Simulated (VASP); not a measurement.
A run of VASP 6.6.1 is set up as follows.

INCAR

```
  PREC = Accurate
  ENCUT = 520
  EDIFF = 1E-6
  ISMEAR = -1
  SIGMA = 0.05
  LREAL = False
  LASPH = True
  NELM = 80
  ALGO = Normal
  ISIF = 2
  LWAVE = False
  LCHARG = False
  NBANDS = 30
```

KPOINTS

```
regular mesh
0
Gamma
  6 6 6
```

Contents of POSCAR:

```
TcPt3
1.0
    3.8671391393      0.0000000000      0.0000000000
    0.0000000000      3.8671391393      0.0000000000
    0.0000000000      0.0000000000      3.8671391393
Tc Pt
1 3
Direct
    0.0000000000      0.0000000000      0.0000000000
    0.0000000000      0.5000000000      0.5000000000
    0.5000000000      0.0000000000      0.5000000000
    0.5000000000      0.5000000000      0.0000000000
```

Potentials or basis: VASP PAW LDA potentials, release 64 (Tc_pv, Pt).

The run is started by

```sh
$ cat potpaw_LDA.64/Tc_pv/POTCAR potpaw_LDA.64/Pt/POTCAR > POTCAR
$ mpirun -np 1 vasp_std > vasp.out
```

**Question.** Estimate the pressure.

**Answer.** 0.6 GPa.

**Question.** Estimate the band gap on the k mesh.

**Answer.** Zero (an odd number of electrons rules out a gap without spin polarisation).

Caveat: spin-orbit coupling is left out, which moves the levels of the heavy elements.

Timing: the LDA single point behind this (4 atoms in its input) needed 14 s on one MPI rank of Intel Xeon 6975P-C (Granite Rapids). The host was shared with other jobs, which can slow a run.
